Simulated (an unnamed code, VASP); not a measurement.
**One calculation of TaRh3N4, two programs**

```
Ta Rh N
1.0
     4.64877    0.00000    0.00000
     0.00000    4.64877    0.00000
     0.00000    0.00000    4.64877
Ta Rh N
1 3 4
Direct
  0.50000 0.50000 0.50000
  0.00000 0.00000 0.50000
  0.00000 0.50000 0.00000
  0.50000 0.00000 0.00000
  0.74588 0.74588 0.25412
  0.74588 0.25412 0.74588
  0.25412 0.74588 0.74588
  0.25412 0.25412 0.25412
```

Alike in both runs: task single point; functional PBE; k mesh 6 × 6 × 6; occupations gaussian, width 0.2 eV; no spin polarisation.

```csv
,VASP,unnamed code
version,VASP 6.6.1,unnamed code
potentials or method,"VASP PAW PBE potentials, release 64 (Ta_pv, Rh_pv, N)","scalar-relativistic, plane waves, PAW"
plane-wave cutoff (eV),520,420
valence electrons in the cell,76,84
```

The unnamed code gave:

| Quantity | Value |
| --- | --- |
| gap on the k mesh at the Fermi level (eV) | none |
| pressure (GPa) | 0.1 |
| rms of the force components (eV/Å) | 0.009 |

Q: Estimate VASP's values.

A: gap on the k mesh at the Fermi level (eV): none; pressure (GPa): 0.4; rms of the force components (eV/Å): 0.034.

Atom by atom the forces differ by 0.025 eV/Å (rms over components). A gap of «none» marks a metal or a gap that the smearing closes. The functional is the same, so the differences come from potentials, cutoffs and numerics. VASP's potentials hold 76 valence electrons a cell and the unnamed code's 84, so a difference there can come from the potentials and not from the codes.

Spin-orbit coupling is off throughout.

Time and hardware:

|  | VASP | unnamed code |
| --- | --- | --- |
| wall time | not given | 2.8 s |
| run on | 1 core | 1 thread |
| processor | Intel Xeon 8259CL | AMD EPYC 9R45 (Zen 5) |
| launch command | `mpirun -np 1 vasp_std > vasp.out` | `dft run input.yaml --threads 1 --pin off --max-ram 2560MiB --backend cpu --events-out ev --progress --plain --runs-dir out` |

Each run was timed once on a shared host, so it is rough. A run may also have computed things that aren't shown. The unnamed code was a development build. These times show the scale of the cost.
